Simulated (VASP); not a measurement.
Al2GaN3:

```
Al Ga N
1.0
     3.36244    0.00000    0.00000
    -1.68122    2.91196    0.00000
     0.00000    0.00000    8.23625
Al Ga N
2 1 3
Direct
  0.00000 0.00000 0.00000
  0.33333 0.66667 0.66667
  0.66667 0.33333 0.33333
  0.66667 0.33333 0.08333
  0.33333 0.66667 0.41667
  0.00000 0.00000 0.75000
```

| Property | Result |
| --- | --- |
| Program | VASP 6.6.1 |
| Task | relaxation of cell and atoms |
| Functional | PBE |
| Potentials or basis | VASP PAW PBE potentials, release 64 (Al, Ga_d, N) |
| Cutoff | 600 eV |
| k mesh | 6 × 6 × 2 |
| Occupations | gaussian, width 0.1 eV |
| Spin | no spin polarisation |

At the start: pressure -24.6 GPa; volume 13.44 Å³/atom.

Problem. Where does the relaxation end?

Solution. Over 8 steps the energy falls by 229.8 meV/atom and the volume is 11.01 Å³/atom (-18.1 %); space group P3m1 (No. 156, to 0.05 Å).

The path:
```csv
step,energy change (eV),largest force (eV/Å),pressure (GPa),volume (Å³)
1,0.0000,0.7749,-24.56,80.64
2,-0.8102,0.5703,27.31,58.91
3,-1.3555,0.5537,-0.13,66.12
4,-1.3554,0.5452,0.78,65.85
5,-1.3759,0.2337,0.57,65.87
6,-1.3770,0.2304,0.56,65.87
7,-1.3778,0.1681,-0.58,66.24
8,-1.3788,0.0145,-0.02,66.08
```

Final structure:
```
Al Ga N
1.0
     3.14632    0.00000    0.00000
    -1.57316    2.72480    0.00000
     0.00000    0.00000    7.70749
Al Ga N
2 1 3
Direct
  0.00000 0.00000 0.99754
  0.33333 0.66667 0.66959
  0.66667 0.33333 0.33305
  0.66667 0.33333 0.07636
  0.33333 0.66667 0.42362
  0.00000 0.00000 0.74984
```

Caveat: the volume moved by over 15 % at a fixed basis, so the end points are rough.

Time and hardware: the PBE cell relaxation behind this (6 atoms in its input) took 5.5 min of wall time on one MPI rank of AMD EPYC 7R13. Launch command: `mpirun -np 1 vasp_std > vasp.out`. The host was shared with other jobs, which can slow a run.
